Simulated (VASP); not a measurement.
Se: single point with r2SCAN

Se:

```xyz
3
Lattice="4.4976 0.0000 0.0000 -2.2488 3.8950 0.0000 0.0000 0.0000 4.9960" Properties=species:S:1:pos:R:3 pbc="T T T"
Se    0.9777    0.0000    0.8327
Se   -0.4888    0.8467    4.1634
Se    1.7600    3.0484    2.4980
```

```
Program                : VASP 6.6.1
Task                   : single point
Functional             : r2SCAN
Potentials or basis    : VASP PAW PBE potentials, release 64 (Se)
Cutoff                 : 520 eV
k mesh                 : 6 × 6 × 6
Occupations            : gaussian, width 0.02 eV
Spin                   : no spin polarisation
Dipole correction      : no
Further INCAR settings : ALGO = Normal; EDIFF = 1e-07; NBANDS = 16
```

```
Pressure               : 0.0 GPa
Band gap on the k mesh : 1.30 eV (least direct gap 1.56 eV)
```

Forces in eV/Å, atoms in the order of the input:
```
Se   0.003  0.000  0.000
Se  -0.001  0.002  0.000
Se  -0.001 -0.002  0.000
```

Stress tensor (GPa, compression positive):
```
 0.01  0.00  0.00
 0.00  0.01  0.00
 0.00  0.00 -0.07
```

Levels at points of the mesh, in eV from the valence-band top:
| k point | band 7 | band 8 | band 9 | band 10 | band 11 | band 12 |
| --- | --- | --- | --- | --- | --- | --- |
| (0.00, 0.00, 0.00) | -2.06 | -2.06 | -0.40 | 2.24 | 2.24 | 2.58 |
| (0.50, 0.00, 0.00) | -2.74 | -1.86 | -0.97 | 2.30 | 2.76 | 4.23 |
| (0.00, 0.00, 0.50) | -1.45 | -1.45 | -1.09 | 1.54 | 1.64 | 1.64 |
| (0.50, 0.00, 0.50) | -1.67 | -1.24 | 0.00 | 1.80 | 2.90 | 3.28 |

Wall time 3 min on 1 thread of Intel(R) Xeon(R) Platinum 8259CL CPU @ 2.50GHz (Skylake/Cascade Lake) (shared host), peak memory 0.23 GiB.

Caveat: the PAW data sets were made with another functional, which shifts forces and pressure a little. A k mesh can miss the band edges.
